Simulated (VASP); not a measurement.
# Zr (Fd-3m) in VASP: notebook

Zr is run at these levels: RPBE; tasks: single point, relaxation of cell and atoms.

Everything below comes from runs of VASP 6.6.1. Logs are shortened: lines on timing, memory, paths and dates and some standing lists are left out, and cuts for length are marked.

### Step 1. The cell of the first run

It takes space group Fd-3m (No. 227, cubic). Conventional cell: a = 6.456 Å, b = 6.456 Å, c = 6.456 Å, α = 90.00°, β = 90.00°, γ = 90.00°. Within 3.7 Å of Zr (site symmetry -43m) lie 4 Zr at 2.80 Å.

This isn't the form of Zr at room conditions, which is hcp.

### Step 2. Single point, RPBE (33.64 Å³/atom)

Contents of INCAR:

```
PREC = Accurate ; ENCUT = 500
EDIFF = 1E-6 ; ISMEAR = -1
SIGMA = 0.1 ; LREAL = False
LASPH = True ; NELM = 120
ALGO = Normal ; ISIF = 2
LWAVE = False ; LCHARG = False
GGA = RP ; NBANDS = 19
GGA_COMPAT = False
```

Contents of KPOINTS:

```
regular mesh
0
Gamma
  10 10 10
```

Contents of POSCAR:

```
Zr
1.0
    0.0000000000      3.2280789773      3.2280789773
    3.2280789773      0.0000000000      3.2280789773
    3.2280789773      3.2280789773      0.0000000000
Zr
2
Direct
    0.1250000000      0.1250000000      0.1250000000
    0.8750000000      0.8750000000      0.8750000000
```

Potentials or basis: VASP PAW PBE potentials, release 64 (Zr_sv).

The run is started by

```
cat potpaw_PBE.64/Zr_sv/POTCAR > POTCAR
mpirun -np 1 vasp_std > vasp.out
```

OUTCAR:

```text
PREC = Accurate
   ENCUT = 500
   EDIFF = 1E-6
   ISMEAR = -1
   LREAL = False
   LASPH = True
   NELM = 120
   ISIF = 2
   GGA = RP

 ion  position               nearest neighbor table
   1  0.125  0.125  0.125-   2 2.80   2 2.80   2 2.80   2 2.80
   2  0.875  0.875  0.875-   1 2.80   1 2.80   1 2.80   1 2.80

  LATTYP: Found a face centered cubic cell.
 ALAT       =     6.4561579546

  Lattice vectors:

 A1 = (   0.0000000000,   3.2280789773,   3.2280789773)
 A2 = (   3.2280789773,   0.0000000000,   3.2280789773)
 A3 = (   3.2280789773,   3.2280789773,   0.0000000000)

Analysis of symmetry for initial positions (statically):
=====================================================================
 Subroutine PRICEL returns:
 Original cell was already a primitive cell.

 Routine SETGRP: Setting up the symmetry group for a
 face centered cubic supercell.

 Subroutine GETGRP returns: Found 48 space group operations
 (whereof 12 operations were pure point group operations)
 out of a pool of 48 trial point group operations.

The static configuration has the point symmetry D_3d.
 The point group associated with its full space group is O_h .

Analysis of symmetry for dynamics (positions and initial velocities):
=====================================================================
 Subroutine PRICEL returns:
 Original cell was already a primitive cell.

 Routine SETGRP: Setting up the symmetry group for a
 face centered cubic supercell.

 Subroutine GETGRP returns: Found 48 space group operations
 (whereof 12 operations were pure point group operations)
 out of a pool of 48 trial point group operations.

The dynamic configuration has the point symmetry D_3d.
 The point group associated with its full space group is O_h .

 Subroutine INISYM returns: Found 48 space group operations
 (whereof 12 operations are pure point group operations),
 and found     1 'primitive' translations

----------------------------------------------------------------------------------------

                                     Primitive cell

  volume of cell :      67.2764

  direct lattice vectors                    reciprocal lattice vectors
     0.000000000  3.228078977  3.228078977    -0.154890882  0.154890882  0.154890882
     3.228078977  0.000000000  3.228078977     0.154890882 -0.154890882  0.154890882
     3.228078977  3.228078977  0.000000000     0.154890882  0.154890882 -0.154890882

  length of vectors
     4.565193070  4.565193070  4.565193070     0.268278877  0.268278877  0.268278877

  position of ions in fractional coordinates (direct lattice)
     0.125000000  0.125000000  0.125000000
     0.875000000  0.875000000  0.875000000

  ion indices of the primitive-cell ions
   primitive index   ion index
                 1           1
                 2           2

----------------------------------------------------------------------------------------

 KPOINTS: regular mesh

Automatic generation of k-mesh.
 Grid dimensions read from file:
 generate k-points for:   10   10   10

 Generating k-lattice:

  Cartesian coordinates                     Fractional coordinates (reciprocal lattice)
    -0.015489088  0.015489088  0.015489088     0.100000000  0.000000000  0.000000000
     0.015489088 -0.015489088  0.015489088     0.000000000  0.100000000  0.000000000
     0.015489088  0.015489088 -0.015489088     0.000000000  0.000000000  0.100000000

  Length of vectors
     0.026827888  0.026827888  0.026827888

  Shift w.r.t. Gamma in fractional coordinates (k-lattice)
     0.000000000  0.000000000  0.000000000

 Subroutine IBZKPT returns following result:
 ===========================================

 Found     47 irreducible k-points:

 Following reciprocal coordinates:
            Coordinates               Weight
  0.000000  0.000000  0.000000      1.000000
  0.100000  0.000000  0.000000      8.000000
  0.200000  0.000000  0.000000      8.000000
  0.300000  0.000000  0.000000      8.000000
  0.400000  0.000000  0.000000      8.000000
  0.500000  0.000000  0.000000      4.000000
[... 16 lines left out ...]
  0.300000  0.300000  0.000000      6.000000
  0.400000  0.300000  0.000000     24.000000
 [... further k-points ...]
   k-points           NKPTS =     47   k-points in BZ     NKDIM =     47   number of bands    NBANDS=     19
   number of dos      NEDOS =    301   number of ions     NIONS =      2
   total plane-waves  NPLWV =  46656
   dimension x,y,z NGX =    36 NGY =   36 NGZ =   36
   dimension x,y,z NGXF=    72 NGYF=   72 NGZF=   72
   ions per type =               2
   NGX,Y,Z   is equivalent  to a cutoff of  13.11, 13.11, 13.11 a.u.
   NGXF,Y,Z  is equivalent  to a cutoff of  26.22, 26.22, 26.22 a.u.
 SYSTEM =  unknown system
   PREC   = accura    normal or accurate (medium, high low for compatibility)
   ISTART =      0    job   : 0-new  1-cont  2-samecut
   ICHARG =      2    charge: 1-file 2-atom 10-const
   ISPIN  =      1    spin polarized calculation?
   LNONCOLLINEAR =      F non collinear calculations
   LSORBIT =      F    spin-orbit coupling
   LASPH  =      T    aspherical Exc in radial PAW
   ENCUT  =  500.0 eV  36.75 Ry    6.06 a.u.   8.32  8.32  8.32*2*pi/ulx,y,z
   NELM   =    120;   NELMIN=  2; NELMDL= -5     # of ELM steps
   EDIFF  = 0.1E-05   stopping-criterion for ELM
   LREAL  =      F    real-space projection
   EDIFFG = 0.1E-04   stopping-criterion for IOM
   NSW    =      0    number of steps for IOM
   IBRION =     -1    ionic relax: 0-MD 1-quasi-New 2-CG
   NFREE  =      0    steps in history (QN), initial steepest desc. (CG)
   ISIF   =      2    stress and relaxation
   ISYM   =      2    0-nonsym 1-usesym 2-fastsym
   POTIM  = 0.5000    time-step for ionic-motion
   TEBEG  =    0.0;   TEEND  =   0.0 temperature during run
   PSTRESS=    0.0 pullay stress
   NELECT =      24.0000    total number of electrons
   NUPDOWN=      -1.0000    fix difference up-down
   EMIN   =  10.00;   EMAX   =-10.00  energy-range for DOS
   EFERMI =   0.00;   METHOD = LEGACY
   ISMEAR =    -1;   SIGMA  =   0.10  broadening in eV -4-tet -1-fermi 0-gaus
   EFERMI_NEDOS =   21; number of points for ismear=-14 and -15
   IALGO  =     38    algorithm
   IMIX   =      4    mixing-type and parameters
     AMIX     =   0.40;   BMIX     =  1.00
     AMIX_MAG =   1.60;   BMIX_MAG =  1.00
  volume/ion in A,a.u.               =      33.64       227.00
  Fermi-wavevector in a.u.,A,eV,Ry     =   1.161068  2.194101 18.341736  1.348080
  Thomas-Fermi vector in A             =   2.297644
   LORBIT       =      0    0 simple, 1 ext, 2 COOP (PROOUT), +10 PAW based schemes
   GGA     = RP    functional components
   LHFCALC =     F    Hartree Fock is set to
   AEXX    =    0.0000 exact exchange contribution
   IVDW    =     0    specifies the selected vdW correction
   LEPSILON=     F    determine dielectric tensor
   LRPA    =     F    only Hartree local field effects (RPA)
 non-spin polarized calculation
  energy-cutoff  :      500.00
  volume of cell :       67.28
 maximum number of plane-waves:      1735
 NGX is ok and might be reduce to    36

 number of electron      24.0000000 magnetization

 Free energy of the ion-electron system (eV)
  ---------------------------------------------------
  ext. energy  EPLUGINS =         0.00000000
  ---------------------------------------------------
  free energy    TOTEN  =       -11.46965621 eV

  energy without entropy =      -11.28599023  energy(sigma->0) =      -11.37782322

 E-fermi :   4.9894     XC(G=0):  -9.1136

 val. band max:        4.9888737958   @ k =   0.2000   0.1000   0.0000
 cond. band min:       5.0005523065   @ k =   0.1000   0.1000   0.0000
 fundamental gap:      0.0116785107
 Fermi energy:         4.9893697055

 k-point     1 :       0.0000    0.0000    0.0000
  band No.  band energies     occupation
      1     -43.9566      2.00000
      2     -43.5336      2.00000
      3     -22.2502      2.00000
      4     -22.2502      2.00000
      5     -22.2502      2.00000
      6     -21.4552      2.00000
[... 11 lines left out ...]
     18       9.9687      0.00000
     19       9.9687      0.00000

 k-point     2 :       0.1000    0.0000    0.0000
  band No.  band energies     occupation
      1     -43.9491      2.00000
      2     -43.5415      2.00000
      3     -22.2599      2.00000
      4     -22.2599      2.00000
      5     -22.2495      2.00000
      6     -21.4566      2.00000
[... 11 lines left out ...]
     18       9.9403      0.00000
     19       9.9403      0.00000

 k-point     3 :       0.2000    0.0000    0.0000
  band No.  band energies     occupation
      1     -43.9279      2.00000
      2     -43.5638      2.00000
      3     -22.2842      2.00000
      4     -22.2842      2.00000
      5     -22.2480      2.00000
      6     -21.4598      2.00000
[... 11 lines left out ...]
     18       9.8431      0.00000
     19       9.8431      0.00000

 k-point     4 :       0.3000    0.0000    0.0000
  band No.  band energies     occupation
      1     -43.8973      2.00000
      2     -43.5956      2.00000
      3     -22.3122      2.00000
      4     -22.3122      2.00000
      5     -22.2470      2.00000
      6     -21.4628      2.00000
[... 11 lines left out ...]
     18       9.6481      0.00000
     19       9.6481      0.00000

 k-point     5 :       0.4000    0.0000    0.0000
  band No.  band energies     occupation
      1     -43.8668      2.00000
      2     -43.6271      2.00000
      3     -22.3336      2.00000
      4     -22.3336      2.00000
      5     -22.2468      2.00000
      6     -21.4644      2.00000
[... 11 lines left out ...]
     18       9.3577      0.00000
     19       9.3577      0.00000

 k-point     6 :       0.5000    0.0000    0.0000
  band No.  band energies     occupation
      1     -43.8528      2.00000
      2     -43.6415      2.00000
      3     -22.3415      2.00000
      4     -22.3415      2.00000
      5     -22.2470      2.00000
      6     -21.4648      2.00000
[... 11 lines left out ...]
     18       9.1672      0.00000
     19       9.1677      0.00000

 k-point     7 :       0.1000    0.1000    0.0000
  band No.  band energies     occupation
      1     -43.9465      2.00000
      2     -43.5442      2.00000
      3     -22.2715      2.00000
      4     -22.2715      2.00000
      5     -22.2313      2.00000
      6     -21.4760      2.00000
[... 11 lines left out ...]
     18       9.7648      0.00000
     19      10.0682      0.00000

 k-point     8 :       0.2000    0.1000    0.0000
  band No.  band energies     occupation
      1     -43.9296      2.00000
      2     -43.5619      2.00000
      3     -22.2967      2.00000
      4     -22.2960      2.00000
      5     -22.2154      2.00000
      6     -21.4933      2.00000
[... 256 lines left out ...]
 k-point    20 :      -0.4000    0.2000    0.0000
  band No.  band energies     occupation
      1     -43.8290      2.00000
      2     -43.6659      2.00000
      3     -22.4257      2.00000
      4     -22.3649      2.00000
      5     -22.1050      2.00000
      6     -21.6034      2.00000
[... 11 lines left out ...]
     18       8.7047      0.00000
     19       9.6804      0.00000

 k-point    21 :      -0.3000    0.2000    0.0000
  band No.  band energies     occupation
      1     -43.8529      2.00000
      2     -43.6414      2.00000
      3     -22.4133      2.00000
      4     -22.3417      2.00000
      5     -22.1347      2.00000
      6     -21.5730      2.00000
[... 11 lines left out ...]
     18       8.3277      0.00000
     19      10.0127      0.00000

 k-point    22 :      -0.2000    0.2000    0.0000
  band No.  band energies     occupation
      1     -43.8851      2.00000
      2     -43.6083      2.00000
      3     -22.3791      2.00000
      4     -22.3134      2.00000
      5     -22.1774      2.00000
      6     -21.5305      2.00000
[... 11 lines left out ...]
     18       8.8443      0.00000
     19      10.1266      0.00000

 k-point    23 :       0.3000    0.3000    0.0000
  band No.  band energies     occupation
      1     -43.8712      2.00000
      2     -43.6226      2.00000
      3     -22.3781      2.00000
      4     -22.3781      2.00000
      5     -22.0905      2.00000
      6     -21.6270      2.00000
[... 11 lines left out ...]
     18       8.4194      0.00000
     19      10.1098      0.00000

 k-point    24 :       0.4000    0.3000    0.0000
  band No.  band energies     occupation
      1     -43.8411      2.00000
      2     -43.6535      2.00000
      3     -22.4057      2.00000
      4     -22.3981      2.00000
      5     -22.0427      2.00000
      6     -21.6754      2.00000
[... 11 lines left out ...]
     18       8.2230      0.00000
     19      10.0036      0.00000

 [... further k-points ...]

------------------------ aborting loop because EDIFF is reached ----------------------------------------

  FORCE on cell =-STRESS in cart. coord.  units (eV):
  Direction    XX          YY          ZZ          XY          YZ          ZX
  --------------------------------------------------------------------------------------
  -------------------------------------------------------------------------------------
  Total       -0.4194806     -0.4194806     -0.4194806     -0.0000000     -0.0000000      0.0000000
  in kB       -9.9898733     -9.9898733     -9.9898733     -0.0000000     -0.0000000      0.0000000
  external PRESSURE =      -9.9898733 kB  Pullay stress =       0.0000000 kB

 VOLUME and BASIS-vectors are now :
 -----------------------------------------------------------------------------
  energy-cutoff  :      500.00
  volume of cell :       67.28
      direct lattice vectors                 reciprocal lattice vectors
     0.000000000  3.228078977  3.228078977    -0.154890882  0.154890882  0.154890882
     3.228078977  0.000000000  3.228078977     0.154890882 -0.154890882  0.154890882
     3.228078977  3.228078977  0.000000000     0.154890882  0.154890882 -0.154890882

 POSITION                                       TOTAL-FORCE (eV/Angst)
 -----------------------------------------------------------------------------------
      0.80702      0.80702      0.80702        -0.000000     -0.000000     -0.000000
      5.64914      5.64914      5.64914         0.000000      0.000000      0.000000
 -----------------------------------------------------------------------------------
    total drift:                                0.000000      0.000000      0.000000

  FREE ENERGIE OF THE ION-ELECTRON SYSTEM (eV)
  ---------------------------------------------------
  free  energy   TOTEN  =       -11.4696562115 eV

  energy  without entropy=      -11.2859902346  energy(sigma->0) =      -11.37782322
```

It took 82 s on 1 thread of Intel Xeon 8481C, shared host; peak memory 0.22 GiB.

Results:

```yaml
Free_energy: -11.4697 eV
Pressure: -1.0 GPa
Band_gap_on_the_k_mesh: zero (bands 12 and 13 overlap by 0.15 eV)
```

Caveat: the PAW data sets were made with another functional, which shifts forces and pressure a little.

### Step 3. Relaxation of cell and atoms, RPBE

This run uses another cell than the first one, of 31.43 Å³/atom.

Contents of INCAR:

```
SYSTEM = Zr
  ALGO = Normal
  EDIFF = 1E-7
  EDIFFG = -0.01
  ENCUT = 500
  GGA = RP
  GGA_COMPAT = .False.
  IBRION = 2
  ISIF = 3
  ISMEAR = -1
  LASPH = .True.
  LCHARG = .False.
  LREAL = .False.
  LWAVE = .False.
  NELM = 120
  NELMIN = 4
  NSW = 80
  PREC = Accurate
  SIGMA = 0.1
```

Contents of KPOINTS:

```
k-points
0
Gamma
  9 9 9
  0 0 0
```

Contents of POSCAR:

```
Zr
1.0
    0.0000000000      3.1558057739      3.1558057739
    3.1558057739      0.0000000000      3.1558057739
    3.1558057739      3.1558057739      0.0000000000
Zr
2
Direct
    0.1250000000      0.1250000000      0.1250000000
    0.8750000000      0.8750000000      0.8750000000
```

Potentials or basis: VASP PAW PBE potentials, release 64 (Zr_sv).

The run is started by

```
cat potpaw_PBE.64/Zr_sv/POTCAR > POTCAR
mpirun -np 1 vasp_std > vasp.out
```

Run time: 69 s. Hardware: 1 thread of Intel Xeon 8481C, shared host; peak memory 0.22 GiB.

The run converged. Its results:

```
Free energy                           : -11.4768 eV
Relaxed volume                        : 32.42 Å³/atom
Relaxed cell                          : a = 4.510 Å, b = 4.510 Å, c = 4.510 Å, α = 60.00°, β = 60.00°, γ = 60.00°
Space group after relaxing (to 0.1 Å) : Fd-3m (No. 227)
Energy gained by relaxing             : 3.0 meV/atom
Ionic steps                           : 3
Pressure after relaxing               : 0.0 GPa
Band gap on the k mesh                : zero (bands 12 and 13 overlap by 0.14 eV)
```

The path:
```
step  energy change (eV)  largest force (eV/Å)  pressure (GPa)  volume (Å³)
   1              0.0000                0.0000            1.01        62.86
   2             -0.0061                0.0000            0.08        64.68
   3             -0.0061                0.0000            0.00        64.85
```

Final structure:
```
Zr
1.0
     0.00000    3.18876    3.18876
     3.18876    0.00000    3.18876
     3.18876    3.18876    0.00000
Zr
2
Direct
  0.12500 0.12500 0.12500
  0.87500 0.87500 0.87500
```

Levels at points of the mesh, in eV from the Fermi level:
| k point | band 10 | band 11 | band 12 | band 13 | band 14 | band 15 |
| --- | --- | --- | --- | --- | --- | --- |
| (0.00, 0.00, 0.00) | -0.72 | -0.72 | -0.01 | -0.01 | -0.01 | 2.02 |

Caveat: the PAW data sets were made with another functional, which shifts forces and pressure a little.

### Step 4. Single point, RPBE (34.93 Å³/atom)

This run uses another cell than the first one, of 34.93 Å³/atom.

Contents of INCAR:

```
  PREC = Accurate
  ENCUT = 500
  EDIFF = 1E-6
  ISMEAR = -1
  SIGMA = 0.1
  LREAL = False
  LASPH = True
  NELM = 120
  ALGO = Normal
  ISIF = 2
  LWAVE = False
  LCHARG = True
  GGA = RP
  LELF = True
  LVHAR = True
  NBANDS = 19
  GGA_COMPAT = False
```

Contents of KPOINTS:

```
regular mesh
0
Gamma
  10 10 10
```

Contents of POSCAR:

```
Zr
1.0
    0.0000000000      3.2689450748      3.2689450748
    3.2689450748      0.0000000000      3.2689450748
    3.2689450748      3.2689450748      0.0000000000
Zr
2
Direct
    0.1250000000      0.1250000000      0.1250000000
    0.8750000000      0.8750000000      0.8750000000
```

The run is started by

```
cat potpaw_PBE.64/Zr_sv/POTCAR > POTCAR
mpirun -np 1 vasp_std > vasp.out
```

Wall time 56 s (1 thread of Intel Xeon 8481C, shared host); peak memory 0.22 GiB.

The run converged. Its results:

* Free energy: -11.4472 eV
* Pressure: -1.8 GPa
* Band gap on the k mesh: zero (bands 12 and 13 overlap by 0.15 eV)

Levels at points of the mesh, in eV from the Fermi level:
```tsv
k point	band 9	band 10	band 11	band 12	band 13	band 14	band 15	band 16
(0.00, 0.00, 0.00)	-3.89	-0.58	-0.58	-0.02	-0.02	-0.02	1.88	1.88
(0.50, 0.00, 0.00)	-1.75	-0.84	-0.50	-0.50	-0.07	-0.07	0.41	2.78
(0.50, 0.50, 0.00)	-1.42	-1.42	-0.04	-0.04	0.01	0.01	1.65	1.65
```

Caveat: the PAW data sets were made with another functional, which shifts forces and pressure a little.

### Step 5. The runs side by side

```csv
task,cell,k mesh,gap on the mesh (eV),pressure (GPa)
single point,"a = 4.565 Å, angles 60.0°, 2 atoms",10 × 10 × 10,none,-1.0
relaxation of cell and atoms,"relaxed from a = 4.463 Å, angles 60.0°, 2 atoms",9 × 9 × 9,none,0.0
single point,"a = 4.623 Å, angles 60.0°, 2 atoms",10 × 10 × 10,none,-1.8
```

Alike in all rows: level RPBE; potentials or basis VASP PAW PBE potentials, release 64 (Zr_sv); no spin polarisation; cutoff (eV) 500; smearing fermi-dirac 0.1 eV.

Caveats: the PAW data sets were made with another functional, which shifts forces and pressure a little.

Absolute energies hang on the potentials; compare differences alone.
